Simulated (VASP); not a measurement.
# GaN (P6_3mc) in VASP: notebook

The runs below take GaN through relaxation of the atoms, with LDA.

Everything below comes from runs of VASP 6.6.1. Logs are shortened: lines on timing, memory, paths and dates and some standing lists are left out, and cuts for length are marked.

**1. The cell of the first run**

It takes space group P6_3mc (No. 186, hexagonal). The conventional cell has a = 3.044 Å, b = 3.044 Å, c = 5.225 Å, α = 90.00°, β = 90.00°, γ = 120.00°. Ga (site symmetry 3m) has 4 N at 1.89 to 1.92 Å within 2.5 Å. Within 2.5 Å of N (site symmetry 3m) lie 4 Ga at 1.89 to 1.92 Å.

**2. Relaxation of the atoms, LDA (strained cell)**

INCAR

```
SYSTEM = GaN
  ALGO = Normal
  EDIFF = 1E-7
  EDIFFG = -0.002
  ENCUT = 520
  GGA = CA
  GGA_COMPAT = .False.
  IBRION = 2
  ISIF = 2
  ISMEAR = 0
  LASPH = .True.
  LCHARG = .False.
  LREAL = .False.
  LWAVE = .False.
  NELM = 120
  NELMIN = 4
  NSW = 60
  PREC = Accurate
  SIGMA = 0.02
```

KPOINTS

```
k-points
0
Gamma
  9 9 4
  0 0 0
```

POSCAR

```
GaN
1.0
    3.0444887135      0.0000000000      0.0000000000
   -1.5222443567      2.6366045674      0.0000000000
    0.0000000000      0.0000000000      5.2254536663
Ga N
2 2
Direct
    0.3333333333      0.6666666667      0.0050460428
    0.6666666667      0.3333333333      0.5050460428
    0.3333333333      0.6666666667      0.3719539572
    0.6666666667      0.3333333333      0.8719539572
```

Potentials or basis: VASP PAW LDA potentials, release 64 (Ga_d, N).

Launch:

```bash
$ cat potpaw_LDA.64/Ga_d/POTCAR potpaw_LDA.64/N/POTCAR > POTCAR
$ mpirun -np 1 vasp_std > vasp.out
```

OUTCAR:

```text
SYSTEM = GaN
   EDIFF = 1E-7
   EDIFFG = -0.002
   ENCUT = 520
   GGA = CA
   IBRION = 2
   ISIF = 2
   ISMEAR = 0
   LASPH = .True.
   LREAL = .False.
   NELM = 120
   NELMIN = 4
   NSW = 60
   PREC = Accurate

 ion  position               nearest neighbor table
   1  0.333  0.667  0.005-   4 1.89   4 1.89   4 1.89   3 1.92
   2  0.667  0.333  0.505-   3 1.89   3 1.89   3 1.89   4 1.92
   3  0.333  0.667  0.372-   2 1.89   2 1.89   2 1.89   1 1.92
   4  0.667  0.333  0.872-   1 1.89   1 1.89   1 1.89   2 1.92

  LATTYP: Found a hexagonal cell.
 ALAT       =     3.0444887135
 C/A-ratio  =     1.7163649328

  Lattice vectors:

 A1 = (   3.0444887135,   0.0000000000,   0.0000000000)
 A2 = (  -1.5222443567,   2.6366045674,   0.0000000000)
 A3 = (   0.0000000000,   0.0000000000,   5.2254536663)

Analysis of symmetry for initial positions (statically):
=====================================================================
 Subroutine PRICEL returns:
 Original cell was already a primitive cell.

 Routine SETGRP: Setting up the symmetry group for a
 hexagonal supercell.

 Subroutine GETGRP returns: Found 12 space group operations
 (whereof  6 operations were pure point group operations)
 out of a pool of 24 trial point group operations.

The static configuration has the point symmetry C_3v.
 The point group associated with its full space group is C_6v.

Analysis of symmetry for dynamics (positions and initial velocities):
=====================================================================
 Subroutine PRICEL returns:
 Original cell was already a primitive cell.

 Routine SETGRP: Setting up the symmetry group for a
 hexagonal supercell.

 Subroutine GETGRP returns: Found 12 space group operations
 (whereof  6 operations were pure point group operations)
 out of a pool of 24 trial point group operations.

The dynamic configuration has the point symmetry C_3v.
 The point group associated with its full space group is C_6v.

 Subroutine INISYM returns: Found 12 space group operations
 (whereof  6 operations are pure point group operations),
 and found     1 'primitive' translations

----------------------------------------------------------------------------------------

                                     Primitive cell

  volume of cell :      41.9453

  direct lattice vectors                    reciprocal lattice vectors
     3.044488713  0.000000000  0.000000000     0.328462377  0.189637842  0.000000000
    -1.522244357  2.636604567  0.000000000     0.000000000  0.379275684  0.000000000
     0.000000000  0.000000000  5.225453666     0.000000000  0.000000000  0.191370944

  length of vectors
     3.044488713  3.044488713  5.225453666     0.379275684  0.379275684  0.191370944

  position of ions in fractional coordinates (direct lattice)
     0.333333333  0.666666667  0.005046043
     0.666666667  0.333333333  0.505046043
     0.333333333  0.666666667  0.371953957
     0.666666667  0.333333333  0.871953957

  ion indices of the primitive-cell ions
   primitive index   ion index
                 1           1
                 2           2
                 3           3
                 4           4

----------------------------------------------------------------------------------------

 KPOINTS: k-points

Automatic generation of k-mesh.
 Grid dimensions read from file:
 generate k-points for:    9    9    4

 Generating k-lattice:

  Cartesian coordinates                     Fractional coordinates (reciprocal lattice)
     0.036495820  0.021070871  0.000000000     0.111111111  0.000000000  0.000000000
     0.000000000  0.042141743  0.000000000     0.000000000  0.111111111  0.000000000
     0.000000000  0.000000000  0.047842736     0.000000000  0.000000000  0.250000000

  Length of vectors
     0.042141743  0.042141743  0.047842736

  Shift w.r.t. Gamma in fractional coordinates (k-lattice)
     0.000000000  0.000000000  0.000000000

 Subroutine IBZKPT returns following result:
 ===========================================

 Found     36 irreducible k-points:

 Following reciprocal coordinates:
            Coordinates               Weight
  0.000000  0.000000  0.000000      1.000000
  0.111111  0.000000  0.000000      6.000000
  0.222222  0.000000  0.000000      6.000000
  0.333333  0.000000  0.000000      6.000000
  0.444444  0.000000  0.000000      6.000000
  0.111111  0.111111  0.000000      6.000000
[... 16 lines left out ...]
  0.333333  0.222222  0.250000     24.000000
  0.333333  0.333333  0.250000      4.000000
 [... further k-points ...]
   k-points           NKPTS =     36   k-points in BZ     NKDIM =     36   number of bands    NBANDS=     22
   number of dos      NEDOS =    301   number of ions     NIONS =      4
   total plane-waves  NPLWV =  23040
   dimension x,y,z NGX =    24 NGY =   24 NGZ =   40
   dimension x,y,z NGXF=    48 NGYF=   48 NGZF=   80
   ions per type =               2   2
   NGX,Y,Z   is equivalent  to a cutoff of  13.11, 13.11, 12.73 a.u.
   NGXF,Y,Z  is equivalent  to a cutoff of  26.21, 26.21, 25.45 a.u.
 SYSTEM =  GaN
   PREC   = accura    normal or accurate (medium, high low for compatibility)
   ISTART =      0    job   : 0-new  1-cont  2-samecut
   ICHARG =      2    charge: 1-file 2-atom 10-const
   ISPIN  =      1    spin polarized calculation?
   LNONCOLLINEAR =      F non collinear calculations
   LSORBIT =      F    spin-orbit coupling
   LASPH  =      T    aspherical Exc in radial PAW
   ENCUT  =  520.0 eV  38.22 Ry    6.18 a.u.   5.66  5.66  9.72*2*pi/ulx,y,z
   NELM   =    120;   NELMIN=  4; NELMDL= -5     # of ELM steps
   EDIFF  = 0.1E-06   stopping-criterion for ELM
   LREAL  =      F    real-space projection
   EDIFFG = -.2E-02   stopping-criterion for IOM
   NSW    =     60    number of steps for IOM
   IBRION =      2    ionic relax: 0-MD 1-quasi-New 2-CG
   NFREE  =      1    steps in history (QN), initial steepest desc. (CG)
   ISIF   =      2    stress and relaxation
   ISYM   =      2    0-nonsym 1-usesym 2-fastsym
   POTIM  = 0.5000    time-step for ionic-motion
   TEBEG  =    0.0;   TEEND  =   0.0 temperature during run
   PSTRESS=    0.0 pullay stress
   NELECT =      36.0000    total number of electrons
   NUPDOWN=      -1.0000    fix difference up-down
   EMIN   =  10.00;   EMAX   =-10.00  energy-range for DOS
   EFERMI =   0.00;   METHOD = LEGACY
   ISMEAR =     0;   SIGMA  =   0.02  broadening in eV -4-tet -1-fermi 0-gaus
   EFERMI_NEDOS =   21; number of points for ismear=-14 and -15
   IALGO  =     38    algorithm
   IMIX   =      4    mixing-type and parameters
     AMIX     =   0.40;   BMIX     =  1.00
     AMIX_MAG =   1.60;   BMIX_MAG =  1.00
  volume/ion in A,a.u.               =      10.49        70.77
  Fermi-wavevector in a.u.,A,eV,Ry     =   1.555779  2.939996 32.932194  2.420448
  Thomas-Fermi vector in A             =   2.659670
   LORBIT       =      0    0 simple, 1 ext, 2 COOP (PROOUT), +10 PAW based schemes
   GGA     = CA    functional components
   LHFCALC =     F    Hartree Fock is set to
   AEXX    =    0.0000 exact exchange contribution
   IVDW    =     0    specifies the selected vdW correction
   LEPSILON=     F    determine dielectric tensor
   LRPA    =     F    only Hartree local field effects (RPA)
 conjugate gradient relaxation of ions
 non-spin polarized calculation
 Gauss-broadening in eV      SIGMA  =   0.02
  energy-cutoff  :      520.00
  volume of cell :       41.95
 maximum number of plane-waves:      1145
 NGX is ok and might be reduce to    24

--------------------------------------- Ionic step        1  -------------------------------------------

 number of electron      35.9999992 magnetization

 Free energy of the ion-electron system (eV)
  ---------------------------------------------------
  ext. energy  EPLUGINS =         0.00000000
  ---------------------------------------------------
  free energy    TOTEN  =       -27.73478605 eV

  energy without entropy =      -27.73478605  energy(sigma->0) =      -27.73478605

------------------------ aborting loop because EDIFF is reached ----------------------------------------

  FORCE on cell =-STRESS in cart. coord.  units (eV):
  Direction    XX          YY          ZZ          XY          YZ          ZX
  --------------------------------------------------------------------------------------
  -------------------------------------------------------------------------------------
  Total        4.9421690      4.9421690      0.3415397      0.0000000      0.0000000      0.0000000
  in kB      188.7751433    188.7751433     13.0457290      0.0000000      0.0000000      0.0000000
  external PRESSURE =     130.1986719 kB  Pullay stress =       0.0000000 kB
[... 61 lines left out ...]
  energy  without entropy=      -27.7347982117  energy(sigma->0) =      -27.73479821

--------------------------------------- Ionic step        3  -------------------------------------------

 number of electron      35.9999993 magnetization

 Free energy of the ion-electron system (eV)
  ---------------------------------------------------
  ext. energy  EPLUGINS =         0.00000000
  ---------------------------------------------------
  free energy    TOTEN  =       -27.73480102 eV

  energy without entropy =      -27.73480102  energy(sigma->0) =      -27.73480102

 E-fermi :   6.2763     XC(G=0): -12.5915

 val. band max:        6.1959849417   @ k =   0.0000   0.0000   0.0000
 cond. band min:       8.3883579388   @ k =   0.0000   0.0000   0.0000
 fundamental gap:      2.1923729971
 Fermi energy:         6.2763250708

 k-point     1 :       0.0000    0.0000    0.0000
  band No.  band energies     occupation
      1     -10.5632      2.00000
      2      -9.4299      2.00000
      3      -7.6425      2.00000
      4      -7.5960      2.00000
      5      -7.5960      2.00000
      6      -7.5257      2.00000
[... 574 lines left out ...]
      6      -7.3372      2.00000
[... 14 lines left out ...]
     21      13.4104      0.00000
     22      14.3743      0.00000

 [... further k-points ...]

------------------------ aborting loop because EDIFF is reached ----------------------------------------

  FORCE on cell =-STRESS in cart. coord.  units (eV):
  Direction    XX          YY          ZZ          XY          YZ          ZX
  --------------------------------------------------------------------------------------
  -------------------------------------------------------------------------------------
  Total        4.9267103      4.9267103      0.3658026      0.0000000      0.0000000      0.0000000
  in kB      188.1846687    188.1846687     13.9724970      0.0000000      0.0000000      0.0000000
  external PRESSURE =     130.1139448 kB  Pullay stress =       0.0000000 kB
[... 19 lines left out ...]
  FREE ENERGIE OF THE ION-ELECTRON SYSTEM (eV)
  ---------------------------------------------------
  free  energy   TOTEN  =       -27.7348010204 eV

  energy  without entropy=      -27.7348010204  energy(sigma->0) =      -27.73480102

 reached required accuracy - stopping structural energy minimisation
```

Wall time 86 s (1 thread of Oxide Virtual Turin-like, shared host); peak memory 0.12 GiB.

Results:

```yaml
Free_energy: -27.7348 eV
Energy_gained_by_relaxing: 0.0 meV/atom
Ionic_steps: 3
Pressure_after_relaxing: 13.0 GPa
Band_gap_on_the_k_mesh: 2.19 eV
```

Stress tensor (GPa, compression positive):
```
18.82  0.00  0.00
 0.00 18.82  0.00
 0.00  0.00  1.40
```

Final structure:
```
Ga N
1.0
     3.04449    0.00000    0.00000
    -1.52224    2.63660    0.00000
     0.00000    0.00000    5.22545
Ga N
2 2
Direct
  0.33333 0.66667 0.00514
  0.66667 0.33333 0.50514
  0.33333 0.66667 0.37186
  0.66667 0.33333 0.87186
```

Caveat: the cell differs from its parent crystal (strained cell).

**3. Relaxation of the atoms, LDA (strained cell)**

INCAR

```
PREC     = Accurate       # precision mode
ENCUT    = 520            # plane-wave cutoff, eV
EDIFF    = 1E-7           # SCF threshold, eV
ISMEAR   = 0              # smearing method
SIGMA    = 0.02           # smearing width, eV
LREAL    = False          # projectors in reciprocal space
LASPH    = True           # aspherical terms in the spheres
NELM     = 120            # most SCF steps
ALGO     = Normal         # electronic algorithm
ISIF     = 2              # what is computed and relaxed
LWAVE    = False          # write WAVECAR
LCHARG   = False          # write CHGCAR
IBRION   = 2              # ionic algorithm
NSW      = 60             # ionic steps
EDIFFG   = -0.002         # ionic threshold
GGA_COMPAT= False        
NELMIN   = 4
```

KPOINTS

```
regular mesh
0
Gamma
  9 9 4
```

POSCAR

```
GaN
1.0
    3.0444887135      0.0000000000      0.0000000000
   -1.5222443567      2.6366045674      0.0000000000
    0.0000000000      0.0000000000      5.2431320552
Ga N
2 2
Direct
    0.3333333333      0.6666666667      0.0003133113
    0.6666666667      0.3333333333      0.5003133113
    0.3333333333      0.6666666667      0.3766866887
    0.6666666667      0.3333333333      0.8766866887
```

Potentials or basis: VASP PAW LDA potentials, release 64 (Ga_d, N).

Launch:

```bash
$ cat potpaw_LDA.64/Ga_d/POTCAR potpaw_LDA.64/N/POTCAR > POTCAR
$ mpirun -np 1 vasp_std > vasp.out
```

Run time: 90 s. Hardware: 1 thread of Oxide Virtual Turin-like, shared host; peak memory 0.13 GiB.

Results (log left out):

```
Free energy               : -27.7354 eV
Energy gained by relaxing : 9.4 meV/atom
Ionic steps               : 3
Pressure after relaxing   : 12.1 GPa
Band gap on the k mesh    : 2.14 eV
```

Stress tensor (GPa, compression positive):
```
18.35  0.00  0.00
 0.00 18.35  0.00
 0.00  0.00 -0.28
```

The path:
```
step  energy change (eV)  largest force (eV/Å)  pressure (GPa)
   1              0.0000                0.6781           13.41
   2             -0.0354                0.1863           11.94
   3             -0.0377                0.0004           12.14
```

Final structure:
```xyz
4
Lattice="3.0445 0.0000 0.0000 -1.5222 2.6366 0.0000 0.0000 0.0000 5.2431" Properties=species:S:1:pos:R:3 pbc="T T T"
Ga    0.0000    1.7577    0.0282
Ga    1.5222    0.8789    2.6497
N     0.0000    1.7577    1.9485
N     1.5222    0.8789    4.5701
```

Levels at points of the mesh, in eV from the valence-band top:
```
           k point  band 14  band 15  band 16  band 17  band 18  band 19  band 20  band 21  band 22
(0.00, 0.00, 0.00)    -1.00    -1.00    -0.49     0.00     0.00     2.14     5.21     8.90    10.09
(0.00, 0.00, 0.50)    -4.59    -0.52    -0.52    -0.52    -0.52     4.76     4.76     8.40     8.40
```

Caveat: the cell differs from its parent crystal (strained cell).
